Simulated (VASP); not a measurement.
# Al in VASP: single point with PBEsol

Aim: the single point of Al with PBEsol.

Everything below comes from runs of VASP 6.6.1. Logs are shortened: lines on timing, memory, paths and dates and some standing lists are left out, and cuts for length are marked.

### 1 The cell of the first run

The cell holds a slab with vacuum, 8 atoms: a = 4.106 Å, b = 4.106 Å, c = 36.340 Å, α = 90.00°, β = 90.00°, γ = 90.00°.

### 2 Single point, PBEsol

INCAR

```
  PREC = Accurate
  ENCUT = 400
  EDIFF = 1E-6
  ISMEAR = 1
  SIGMA = 0.1
  LREAL = False
  LASPH = True
  NELM = 120
  ALGO = Normal
  ISIF = 2
  LWAVE = False
  LCHARG = False
  LDIPOL = True
  IDIPOL = 3
  DIPOL = 0.5 0.5 0.760
  GGA = PS
  NBANDS = 22
  GGA_COMPAT = False
  NELMDL = -8
```

KPOINTS

```
regular mesh
0
Gamma
  8 8 1
```

POSCAR

```
Al
1.0
    4.1063487249      0.0000000000      0.0000000000
    0.0000000000      4.1063487249      0.0000000000
    0.0000000000      0.0000000000     36.3396437755
Al
8
Direct
    0.5000000000      0.0000000000      0.6746509499
    0.0000000000      0.5000000000      0.6746509499
    0.0000000000      1.0000000000      0.7314650794
    0.5000000000      0.5000000000      0.7329484143
    0.5000000000      1.0000000000      0.7878222876
    0.0000000000      0.5000000000      0.7878222876
    0.0000000000      1.0000000000      0.8440140209
    0.5000000000      0.5000000000      0.8439145637
```

Potentials or basis: VASP PAW PBE potentials, release 64 (Al).

Started as:

```bash
cat potpaw_PBE.64/Al/POTCAR > POTCAR
mpirun -np 1 vasp_std > vasp.out
```

OUTCAR:

```text
PREC = Accurate
   ENCUT = 400
   EDIFF = 1E-6
   ISMEAR = 1
   LREAL = False
   LASPH = True
   NELM = 120
   ISIF = 2
   GGA = PS
   NELMDL = -8

 ion  position               nearest neighbor table
   1  0.500  0.000  0.675-   2 2.90   2 2.90   2 2.90   2 2.90   3 2.91   3 2.91   4 2.95   4 2.95

   2  0.000  0.500  0.675-   1 2.90   1 2.90   1 2.90   1 2.90   3 2.91   3 2.91   4 2.95   4 2.95

   3  0.000  0.000  0.731-   5 2.90   6 2.90   6 2.90   5 2.90   4 2.90   4 2.90   4 2.90   4 2.90
                             1 2.91   2 2.91   2 2.91   1 2.91
   4  0.500  0.500  0.733-   5 2.86   6 2.86   5 2.86   6 2.86   3 2.90   3 2.90   3 2.90   3 2.90
                             2 2.95   1 2.95   2 2.95   1 2.95
   5  0.500  0.000  0.788-   4 2.86   4 2.86   8 2.89   8 2.89   7 2.90   7 2.90   3 2.90   3 2.90
                             6 2.90   6 2.90   6 2.90   6 2.90
   6  0.000  0.500  0.788-   4 2.86   4 2.86   8 2.89   8 2.89   7 2.90   7 2.90   3 2.90   3 2.90
                             5 2.90   5 2.90   5 2.90   5 2.90
   7  0.000  0.000  0.844-   5 2.90   6 2.90   6 2.90   5 2.90   8 2.90   8 2.90   8 2.90   8 2.90

   8  0.500  0.500  0.844-   5 2.89   6 2.89   5 2.89   6 2.89   7 2.90   7 2.90   7 2.90   7 2.90

  LATTYP: Found a simple tetragonal cell.
 ALAT       =     4.1063487249
 C/A-ratio  =     8.8496243768

  Lattice vectors:

 A1 = (   4.1063487249,   0.0000000000,   0.0000000000)
 A2 = (   0.0000000000,   4.1063487249,   0.0000000000)
 A3 = (   0.0000000000,   0.0000000000,  36.3396437755)

Analysis of symmetry for initial positions (statically):
=====================================================================
 Subroutine PRICEL returns:
 Original cell was already a primitive cell.

 Routine SETGRP: Setting up the symmetry group for a
 simple tetragonal supercell.

 Subroutine GETGRP returns: Found  8 space group operations
 (whereof  8 operations were pure point group operations)
 out of a pool of 16 trial point group operations.

The static configuration has the point symmetry C_4v.

Analysis of symmetry for dynamics (positions and initial velocities):
=====================================================================
 Subroutine PRICEL returns:
 Original cell was already a primitive cell.

 Routine SETGRP: Setting up the symmetry group for a
 simple tetragonal supercell.

 Subroutine GETGRP returns: Found  8 space group operations
 (whereof  8 operations were pure point group operations)
 out of a pool of 16 trial point group operations.

The dynamic configuration has the point symmetry C_4v.

 Subroutine INISYM returns: Found  8 space group operations
 (whereof  8 operations are pure point group operations),
 and found     1 'primitive' translations

----------------------------------------------------------------------------------------

                                     Primitive cell

  volume of cell :     612.7627

  direct lattice vectors                    reciprocal lattice vectors
     4.106348725  0.000000000  0.000000000     0.243525347  0.000000000  0.000000000
     0.000000000  4.106348725  0.000000000     0.000000000  0.243525347  0.000000000
     0.000000000  0.000000000 36.339643776     0.000000000  0.000000000  0.027518156

  length of vectors
     4.106348725  4.106348725 36.339643776     0.243525347  0.243525347  0.027518156

  position of ions in fractional coordinates (direct lattice)
     0.500000000  0.000000000  0.674650950
     0.000000000  0.500000000  0.674650950
     0.000000000  0.000000000  0.731465079
     0.500000000  0.500000000  0.732948414
     0.500000000  0.000000000  0.787822288
     0.000000000  0.500000000  0.787822288
     0.000000000  0.000000000  0.844014021
     0.500000000  0.500000000  0.843914564

  ion indices of the primitive-cell ions
   primitive index   ion index
                 1           1
                 2           2
                 3           3
                 4           4
                 5           5
                 6           6
                 7           7
                 8           8

----------------------------------------------------------------------------------------

 KPOINTS: regular mesh

Automatic generation of k-mesh.
 Grid dimensions read from file:
 generate k-points for:    8    8    1

 Generating k-lattice:

  Cartesian coordinates                     Fractional coordinates (reciprocal lattice)
     0.030440668  0.000000000  0.000000000     0.125000000  0.000000000  0.000000000
     0.000000000  0.030440668  0.000000000     0.000000000  0.125000000  0.000000000
     0.000000000  0.000000000  0.027518156     0.000000000  0.000000000  1.000000000

  Length of vectors
     0.030440668  0.030440668  0.027518156

  Shift w.r.t. Gamma in fractional coordinates (k-lattice)
     0.000000000  0.000000000  0.000000000

 Subroutine IBZKPT returns following result:
 ===========================================

 Found     15 irreducible k-points:

 Following reciprocal coordinates:
            Coordinates               Weight
  0.000000  0.000000  0.000000      1.000000
  0.125000  0.000000  0.000000      4.000000
  0.250000  0.000000  0.000000      4.000000
  0.375000  0.000000  0.000000      4.000000
  0.500000  0.000000  0.000000      2.000000
  0.125000  0.125000  0.000000      4.000000
  0.250000  0.125000  0.000000      8.000000
  0.375000  0.125000  0.000000      8.000000
  0.500000  0.125000  0.000000      4.000000
  0.250000  0.250000  0.000000      4.000000
  0.375000  0.250000  0.000000      8.000000
  0.500000  0.250000  0.000000      4.000000
  0.375000  0.375000  0.000000      4.000000
  0.500000  0.375000  0.000000      4.000000
  0.500000  0.500000  0.000000      1.000000
   k-points           NKPTS =     15   k-points in BZ     NKDIM =     15   number of bands    NBANDS=     22
   number of dos      NEDOS =    301   number of ions     NIONS =      8
   total plane-waves  NPLWV = 188160
   dimension x,y,z NGX =    28 NGY =   28 NGZ =  240
   dimension x,y,z NGXF=    56 NGYF=   56 NGZF=  480
   ions per type =               8
   NGX,Y,Z   is equivalent  to a cutoff of  11.34, 11.34, 10.98 a.u.
   NGXF,Y,Z  is equivalent  to a cutoff of  22.67, 22.67, 21.96 a.u.
 SYSTEM =  unknown system
   PREC   = accura    normal or accurate (medium, high low for compatibility)
   ISTART =      0    job   : 0-new  1-cont  2-samecut
   ICHARG =      2    charge: 1-file 2-atom 10-const
   ISPIN  =      1    spin polarized calculation?
   LNONCOLLINEAR =      F non collinear calculations
   LSORBIT =      F    spin-orbit coupling
   LASPH  =      T    aspherical Exc in radial PAW
   ENCUT  =  400.0 eV  29.40 Ry    5.42 a.u.   6.70  6.70 59.26*2*pi/ulx,y,z
   NELM   =    120;   NELMIN=  2; NELMDL= -8     # of ELM steps
   EDIFF  = 0.1E-05   stopping-criterion for ELM
   LREAL  =      F    real-space projection
   EDIFFG = 0.1E-04   stopping-criterion for IOM
   NSW    =      0    number of steps for IOM
   IBRION =     -1    ionic relax: 0-MD 1-quasi-New 2-CG
   NFREE  =      0    steps in history (QN), initial steepest desc. (CG)
   ISIF   =      2    stress and relaxation
   ISYM   =      2    0-nonsym 1-usesym 2-fastsym
   POTIM  = 0.5000    time-step for ionic-motion
   TEBEG  =    0.0;   TEEND  =   0.0 temperature during run
   PSTRESS=    0.0 pullay stress
   NELECT =      24.0000    total number of electrons
   NUPDOWN=      -1.0000    fix difference up-down
   EMIN   =  10.00;   EMAX   =-10.00  energy-range for DOS
   EFERMI =   0.00;   METHOD = LEGACY
   ISMEAR =     1;   SIGMA  =   0.10  broadening in eV -4-tet -1-fermi 0-gaus
   EFERMI_NEDOS =   21; number of points for ismear=-14 and -15
   IALGO  =     38    algorithm
   IMIX   =      4    mixing-type and parameters
     AMIX     =   0.40;   BMIX     =  1.00
     AMIX_MAG =   1.60;   BMIX_MAG =  1.00
  volume/ion in A,a.u.               =      76.60       516.89
  Fermi-wavevector in a.u.,A,eV,Ry     =   0.555965  1.050622  4.205528  0.309098
  Thomas-Fermi vector in A             =   1.589929
   LORBIT       =      0    0 simple, 1 ext, 2 COOP (PROOUT), +10 PAW based schemes
   GGA     = PS    functional components
   LHFCALC =     F    Hartree Fock is set to
   AEXX    =    0.0000 exact exchange contribution
   IVDW    =     0    specifies the selected vdW correction
   LEPSILON=     F    determine dielectric tensor
   LRPA    =     F    only Hartree local field effects (RPA)
 non-spin polarized calculation
 Methfessel and Paxton  Order N= 1 SIGMA  =   0.10
  energy-cutoff  :      400.00
  volume of cell :      612.76
 maximum number of plane-waves:     11191
 NGX is ok and might be reduce to    28

 dipolmoment           0.000000      0.000000     -0.000223 electrons x Angstroem

 number of electron      24.0000000 magnetization

 dipolmoment           0.000000      0.000000      0.001479 electrons x Angstroem

 Free energy of the ion-electron system (eV)
  ---------------------------------------------------
  ext. energy  EPLUGINS =         0.00000000
  ---------------------------------------------------
  free energy    TOTEN  =       -30.29058571 eV

  energy without entropy =      -30.28744007  energy(sigma->0) =      -30.28953716

 E-fermi :  -1.6984     XC(G=0):  -2.8331

 val. band max:       -1.7156707458   @ k =   0.5000   0.2500   0.0000
 cond. band min:      -1.6377007875   @ k =   0.3750   0.0000   0.0000
 fundamental gap:      0.0779699583
 Fermi energy:        -1.6984265984

 k-point     1 :       0.0000    0.0000    0.0000
  band No.  band energies     occupation
      1     -12.0362      2.00000
      2     -10.6434      2.00000
      3      -8.5825      2.00000
      4      -5.8168      2.00000
      5      -4.0751      2.00000
      6      -4.0751      2.00000
[... 14 lines left out ...]
     21       1.8821      0.00000
     22       2.6174      0.00000

 k-point     2 :       0.1250    0.0000    0.0000
  band No.  band energies     occupation
      1     -11.8995      2.00000
      2     -10.5078      2.00000
      3      -8.4483      2.00000
      4      -5.6837      2.00000
      5      -5.5176      2.00000
      6      -4.1818      2.00000
[... 14 lines left out ...]
     21       2.0164      0.00000
     22       2.1257      0.00000

 k-point     3 :       0.2500    0.0000    0.0000
  band No.  band energies     occupation
      1     -11.4901      2.00000
      2     -10.1015      2.00000
      3      -8.0466      2.00000
      4      -7.1986      2.00000
      5      -5.8435      2.00000
      6      -5.2843      2.00000
[... 14 lines left out ...]
     21       1.8434      0.00000
     22       2.2534      0.00000

 k-point     4 :       0.3750    0.0000    0.0000
  band No.  band energies     occupation
      1     -10.8104      2.00000
      2      -9.4270      2.00000
      3      -8.6569      2.00000
      4      -7.3792      2.00000
      5      -7.2889      2.00000
      6      -5.2664      2.00000
[... 14 lines left out ...]
     21       1.7621      0.00000
     22       2.2876      0.00000

 k-point     5 :       0.5000    0.0000    0.0000
  band No.  band energies     occupation
      1      -9.8733      2.00000
      2      -9.8549      2.00000
      3      -8.4981      2.00000
      4      -8.4768      2.00000
      5      -6.4519      2.00000
      6      -6.4481      2.00000
[... 192 lines left out ...]
 k-point    13 :       0.3750    0.3750    0.0000
  band No.  band energies     occupation
      1      -9.5949      2.00000
      2      -8.2216      2.00000
      3      -7.4681      2.00000
      4      -7.4527      2.00000
      5      -6.1899      2.00000
      6      -6.1041      2.00000
[... 14 lines left out ...]
     21       3.1894      0.00000
     22       4.3070      0.00000

 k-point    14 :       0.5000    0.3750    0.0000
  band No.  band energies     occupation
      1      -8.6660      2.00000
      2      -8.6472      2.00000
      3      -7.3021      2.00000
      4      -7.2843      2.00000
      5      -6.5352      2.00000
      6      -6.5208      2.00000
[... 14 lines left out ...]
     21       3.2993      0.00000
     22       3.3279      0.00000

 k-point    15 :       0.5000    0.5000    0.0000
  band No.  band energies     occupation
      1      -7.7526      2.00000
      2      -7.7172      2.00000
      3      -7.7172      2.00000
      4      -7.7132      2.00000
      5      -6.3794      2.00000
      6      -6.3671      2.00000
[... 14 lines left out ...]
     21       4.1216      0.00000
     22       4.1228      0.00000

------------------------ aborting loop because EDIFF is reached ----------------------------------------

 vacuum level on the upper side and lower side of the slab       (xc-potential included)        -0.006        -0.022

  FORCE on cell =-STRESS in cart. coord.  units (eV):
  Direction    XX          YY          ZZ          XY          YZ          ZX
  --------------------------------------------------------------------------------------
  -------------------------------------------------------------------------------------
  Total       -7.5966406     -7.5966406     -0.8331733      0.0000000      0.0000000     -0.0000000
  in kB      -19.8627711    -19.8627711     -2.1784802      0.0000000      0.0000000     -0.0000000
  external PRESSURE =     -13.9680075 kB  Pullay stress =       0.0000000 kB

 VOLUME and BASIS-vectors are now :
 -----------------------------------------------------------------------------
  energy-cutoff  :      400.00
  volume of cell :      612.76
      direct lattice vectors                 reciprocal lattice vectors
     4.106348725  0.000000000  0.000000000     0.243525347  0.000000000  0.000000000
     0.000000000  4.106348725  0.000000000     0.000000000  0.243525347  0.000000000
     0.000000000  0.000000000 36.339643776     0.000000000  0.000000000  0.027518156

 POSITION                                       TOTAL-FORCE (eV/Angst)
 -----------------------------------------------------------------------------------
      2.05317      0.00000     24.51658         0.000000      0.000000      0.109508
      0.00000      2.05317     24.51658         0.000000      0.000000      0.109508
      0.00000      0.00000     26.58118         0.000000     -0.000000      0.064825
      2.05317      2.05317     26.63508         0.000000      0.000000     -0.120916
      2.05317      0.00000     28.62918         0.000000     -0.000000     -0.077260
      0.00000      2.05317     28.62918         0.000000     -0.000000     -0.077260
      0.00000      0.00000     30.67117        -0.000000     -0.000000     -0.013063
      2.05317      2.05317     30.66755         0.000000     -0.000000      0.004657
 -----------------------------------------------------------------------------------
    total drift:                               -0.000000     -0.000000      0.000009

  FREE ENERGIE OF THE ION-ELECTRON SYSTEM (eV)
  ---------------------------------------------------
  free  energy   TOTEN  =       -30.2905857122 eV

  energy  without entropy=      -30.2874400701  energy(sigma->0) =      -30.28953716

 vacuum level on the upper side and lower side of the slab         2.699         2.686
```

Wall time 4.6 min (1 thread of Intel Xeon 8481C, shared host); peak memory 0.5 GiB.

Results:

```
Free energy            : -30.2906 eV
Largest force          : 0.121 eV/Å
Band gap on the k mesh : zero (bands 12 and 13 overlap by 1.48 eV)
```

Forces in eV/Å, atoms in the order of the input:
```
Al   0.000  0.000  0.110
Al   0.000  0.000  0.110
Al   0.000  0.000  0.065
Al   0.000  0.000 -0.121
Al   0.000  0.000 -0.077
Al   0.000  0.000 -0.077
Al   0.000  0.000 -0.013
Al   0.000  0.000  0.005
```

Levels at points of the mesh, in eV from the Fermi level:
| k point | band 9 | band 10 | band 11 | band 12 | band 13 | band 14 | band 15 | band 16 |
| --- | --- | --- | --- | --- | --- | --- | --- | --- |
| (0.00, 0.00, 0.00) | -1.13 | -1.07 | -1.07 | 0.25 | 0.28 | 0.84 | 0.84 | 1.55 |
| (0.50, 0.00, 0.00) | -0.37 | -0.34 | 0.20 | 0.20 | 0.93 | 0.96 | 0.96 | 0.97 |
| (0.50, 0.50, 0.00) | -2.67 | -2.67 | -2.65 | -2.65 | 0.06 | 0.07 | 0.08 | 0.08 |

Caveat: the PAW data sets were made with another functional, which shifts forces and pressure a little.

The gap in the log of VASP goes by the Fermi energy; the results here count the filled bands.